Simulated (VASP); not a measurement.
# MgO (Fm-3m) in VASP: relaxation of cell and atoms with r2SCAN

Aim: the relaxation of cell and atoms of MgO with r2SCAN.

Everything below comes from runs of VASP 6.6.1. Logs are shortened: lines on timing, memory, paths and dates and some standing lists are left out, and cuts for length are marked.

## Step 1: The cell of the first run

The structure is cubic, space group Fm-3m (No. 225). Conventional cell: a = 4.253 Å, b = 4.253 Å, c = 4.253 Å, α = 90.00°, β = 90.00°, γ = 90.00°. Mg (site symmetry m-3m) has 6 O at 2.13 Å within 2.8 Å. Within 2.8 Å of O (site symmetry m-3m) lie 6 Mg at 2.13 Å.

## Step 2: Relaxation of cell and atoms, r2SCAN

Input file POSCAR:

```
MgO
1.0
    0.0000000000      2.1266795351      2.1266795351
    2.1266795351      0.0000000000      2.1266795351
    2.1266795351      2.1266795351      0.0000000000
Mg O
1 1
Direct
    0.0000000000      0.0000000000      0.0000000000
    0.5000000000      0.5000000000      0.5000000000
```

Input file INCAR.step1:

```
SYSTEM = MgO
  PREC = Accurate
  ENCUT = 660
  ISMEAR = 0
  SIGMA = 0.02
  LREAL = .FALSE.
  LASPH = .TRUE.
  NELM = 120
  GGA = PE
  ALGO = Normal
  EDIFF = 1E-5
  LWAVE = .TRUE.
  LCHARG = .FALSE.
  GGA_COMPAT = .FALSE.
  IBRION = 2
  ISIF = 3
  EDIFFG = -0.005
  NELMIN = 4
  NSW = 100
```

Input file INCAR.step2:

```
SYSTEM = MgO
  PREC = Accurate
  ENCUT = 660
  EDIFF = 1E-7
  ISMEAR = 0
  SIGMA = 0.02
  LREAL = .FALSE.
  LASPH = .TRUE.
  NELM = 120
  ALGO = Normal
  ISIF = 3
  LWAVE = .FALSE.
  LCHARG = .FALSE.
  METAGGA = R2SCAN
  LMIXTAU = .TRUE.
  IBRION = 2
  NSW = 70
  EDIFFG = -0.02
  ISTART = 1
  GGA_COMPAT = .FALSE.
  NELMIN = 4
```

Input file KPOINTS:

```
regular mesh
0
G
  10 10 10
  0 0 0
```

Potentials or basis: VASP PAW PBE potentials, release 64 (Mg, O).

On the command line:

```bash
cat potpaw_PBE.64/Mg/POTCAR potpaw_PBE.64/O/POTCAR > POTCAR
cp INCAR.step1 INCAR
mpirun -np 1 vasp_std > vasp.out
cp INCAR.step2 INCAR
mpirun -np 1 vasp_std > vasp.out
```

OUTCAR:

```text
SYSTEM = MgO
   PREC = Accurate
   ENCUT = 660
   EDIFF = 1E-7
   ISMEAR = 0
   LREAL = .FALSE.
   LASPH = .TRUE.
   NELM = 120
   ISIF = 3
   METAGGA = R2SCAN
   IBRION = 2
   NSW = 70
   EDIFFG = -0.02
   ISTART = 1
   NELMIN = 4

 ion  position               nearest neighbor table
   1  0.000  0.000  0.000-   2 2.13   2 2.13   2 2.13   2 2.13   2 2.13   2 2.13
   2  0.500  0.500  0.500-   1 2.13   1 2.13   1 2.13   1 2.13   1 2.13   1 2.13

  LATTYP: Found a face centered cubic cell.
 ALAT       =     4.2533590702

  Lattice vectors:

 A1 = (   0.0000000000,   2.1266795351,   2.1266795351)
 A2 = (   2.1266795351,   0.0000000000,   2.1266795351)
 A3 = (   2.1266795351,   2.1266795351,   0.0000000000)

Analysis of symmetry for initial positions (statically):
=====================================================================
 Subroutine PRICEL returns:
 Original cell was already a primitive cell.

 Routine SETGRP: Setting up the symmetry group for a
 face centered cubic supercell.

 Subroutine GETGRP returns: Found 48 space group operations
 (whereof 48 operations were pure point group operations)
 out of a pool of 48 trial point group operations.

The static configuration has the point symmetry O_h .

Analysis of symmetry for dynamics (positions and initial velocities):
=====================================================================
 Subroutine PRICEL returns:
 Original cell was already a primitive cell.

 Routine SETGRP: Setting up the symmetry group for a
 face centered cubic supercell.

 Subroutine GETGRP returns: Found 48 space group operations
 (whereof 48 operations were pure point group operations)
 out of a pool of 48 trial point group operations.

The dynamic configuration has the point symmetry O_h .

 Subroutine INISYM returns: Found 48 space group operations
 (whereof 48 operations are pure point group operations),
 and found     1 'primitive' translations

----------------------------------------------------------------------------------------

                                     Primitive cell

  volume of cell :      19.2369

  direct lattice vectors                    reciprocal lattice vectors
     0.000000000  2.126679535  2.126679535    -0.235108295  0.235108295  0.235108295
     2.126679535  0.000000000  2.126679535     0.235108295 -0.235108295  0.235108295
[... 101 lines left out ...]
   EFERMI_NEDOS =   21; number of points for ismear=-14 and -15
   IALGO  =     38    algorithm
   IMIX   =      4    mixing-type and parameters
     AMIX     =   0.40;   BMIX     =  1.00
     AMIX_MAG =   1.60;   BMIX_MAG =  1.00
  volume/ion in A,a.u.               =       9.62        64.91
  Fermi-wavevector in a.u.,A,eV,Ry     =   1.221967  2.309183 20.316262  1.493203
  Thomas-Fermi vector in A             =   2.357130
   LORBIT       =      0    0 simple, 1 ext, 2 COOP (PROOUT), +10 PAW based schemes
   METAGGA = R2SCAN    functional components
   LHFCALC =     F    Hartree Fock is set to
   AEXX    =    0.0000 exact exchange contribution
   IVDW    =     0    specifies the selected vdW correction
   LEPSILON=     F    determine dielectric tensor
   LRPA    =     F    only Hartree local field effects (RPA)
 conjugate gradient relaxation of ions
 non-spin polarized calculation
 Gauss-broadening in eV      SIGMA  =   0.02
  energy-cutoff  :      660.00
  volume of cell :       19.24
 maximum number of plane-waves:       754
 NGX is ok and might be reduce to    28

--------------------------------------- Ionic step        1  -------------------------------------------

 number of electron       8.0000000 magnetization

 Free energy of the ion-electron system (eV)
  ---------------------------------------------------
  ext. energy  EPLUGINS =         0.00000000
  ---------------------------------------------------
  free energy    TOTEN  =       -16.15185010 eV

  energy without entropy =      -16.15185010  energy(sigma->0) =      -16.15185010

------------------------ aborting loop because EDIFF is reached ----------------------------------------

  FORCE on cell =-STRESS in cart. coord.  units (eV):
  Direction    XX          YY          ZZ          XY          YZ          ZX
  --------------------------------------------------------------------------------------
  -------------------------------------------------------------------------------------
  Total       -0.8165438     -0.8165438     -0.8165438      0.0000000      0.0000000     -0.0000000
  in kB      -68.0070502    -68.0070502    -68.0070502      0.0000000      0.0000000     -0.0000000
  external PRESSURE =     -68.0070502 kB  Pullay stress =       0.0000000 kB
[... 59 lines left out ...]
--------------------------------------- Ionic step        3  -------------------------------------------

 number of electron       7.9999999 magnetization

 Free energy of the ion-electron system (eV)
  ---------------------------------------------------
  ext. energy  EPLUGINS =         0.00000000
  ---------------------------------------------------
  free energy    TOTEN  =       -16.16981457 eV

  energy without entropy =      -16.16981457  energy(sigma->0) =      -16.16981457

 E-fermi :   3.0597     XC(G=0): -11.6644

 val. band max:        2.8760639030   @ k =   0.0000   0.0000   0.0000
 cond. band min:       8.6283026990   @ k =   0.0000   0.0000   0.0000
 fundamental gap:      5.7522387960
 Fermi energy:         3.0597005971

 k-point     1 :       0.0000    0.0000    0.0000
  band No.  band energies     occupation
      1     -15.3937      2.00000
      2       2.8761      2.00000
      3       2.8761      2.00000
      4       2.8761      2.00000
      5       8.6283      0.00000
      6      19.7986      0.00000
      7      19.7986      0.00000
      8      19.7986      0.00000
[... 243 lines left out ...]
 k-point    24 :       0.4000    0.3000    0.0000
  band No.  band energies     occupation
      1     -14.1577      2.00000
      2      -0.7471      2.00000
      3       1.5374      2.00000
      4       1.7545      2.00000
      5      13.5905      0.00000
      6      14.0863      0.00000
      7      17.8087      0.00000
      8      22.5421      0.00000

 [... further k-points ...]

------------------------ aborting loop because EDIFF is reached ----------------------------------------

  FORCE on cell =-STRESS in cart. coord.  units (eV):
  Direction    XX          YY          ZZ          XY          YZ          ZX
  --------------------------------------------------------------------------------------
  -------------------------------------------------------------------------------------
  Total        0.0015119      0.0015119      0.0015119      0.0000000      0.0000000      0.0000000
  in kB        0.1314946      0.1314946      0.1314946      0.0000000      0.0000000      0.0000000
  external PRESSURE =       0.1314946 kB  Pullay stress =       0.0000000 kB
[... 17 lines left out ...]
  FREE ENERGIE OF THE ION-ELECTRON SYSTEM (eV)
  ---------------------------------------------------
  free  energy   TOTEN  =       -16.1698145693 eV

  energy  without entropy=      -16.1698145693  energy(sigma->0) =      -16.16981457

 reached required accuracy - stopping structural energy minimisation
```

OUTCAR.step1:

```text
SYSTEM = MgO
   PREC = Accurate
   ENCUT = 660
   ISMEAR = 0
   LREAL = .FALSE.
   LASPH = .TRUE.
   NELM = 120
   GGA = PE
   EDIFF = 1E-5
   IBRION = 2
[... 554 lines left out ...]
  -------------------------------------------------------------------------------------
  Total        0.0039557      0.0039557      0.0039557      0.0000000      0.0000000      0.0000000
  in kB        0.3316707      0.3316707      0.3316707      0.0000000      0.0000000      0.0000000
  external PRESSURE =       0.3316707 kB  Pullay stress =       0.0000000 kB
[... 17 lines left out ...]
  FREE ENERGIE OF THE ION-ELECTRON SYSTEM (eV)
  ---------------------------------------------------
  free  energy   TOTEN  =       -11.9175368341 eV

  energy  without entropy=      -11.9175368341  energy(sigma->0) =      -11.91753683

 reached required accuracy - stopping structural energy minimisation
```

It used 190 s of CPU time on 1 thread of Intel Xeon 8481C, on a shared host.

Results:

| Property | Result |
| --- | --- |
| Free energy | -16.1698 eV |
| Relaxed volume | 9.21 Å³/atom |
| Relaxed cell | a = 2.964 Å, b = 2.964 Å, c = 2.964 Å, α = 60.00°, β = 60.00°, γ = 60.00° |
| Space group after relaxing (to 0.1 Å) | Fm-3m (No. 225) |
| Energy gained by relaxing | 9.0 meV/atom |
| Ionic steps | 3 |
| Pressure after relaxing | 0.0 GPa |
| Band gap on the k mesh | 5.75 eV |

The path:
| step | energy change (eV) | largest force (eV/Å) | pressure (GPa) | volume (Å³) |
| --- | --- | --- | --- | --- |
| 1 | 0.0000 | 0.0000 | -6.80 | 19.24 |
| 2 | -0.0153 | 0.0000 | 2.94 | 18.12 |
| 3 | -0.0180 | 0.0000 | 0.01 | 18.42 |

Final structure:
```cif
data_structure
_symmetry_space_group_name_H-M 'P 1'
_symmetry_Int_Tables_number 1
_cell_length_a 2.9645
_cell_length_b 2.9645
_cell_length_c 2.9645
_cell_angle_alpha 60.000
_cell_angle_beta 60.000
_cell_angle_gamma 60.000
_cell_volume 18.42
loop_
_atom_site_label
_atom_site_type_symbol
_atom_site_fract_x
_atom_site_fract_y
_atom_site_fract_z
_atom_site_occupancy
Mg1 Mg 0.00000 0.00000 0.00000 1
O1 O 0.50000 0.50000 0.50000 1
```

Caveat: the PAW data sets were made with another functional, which shifts forces and pressure a little.
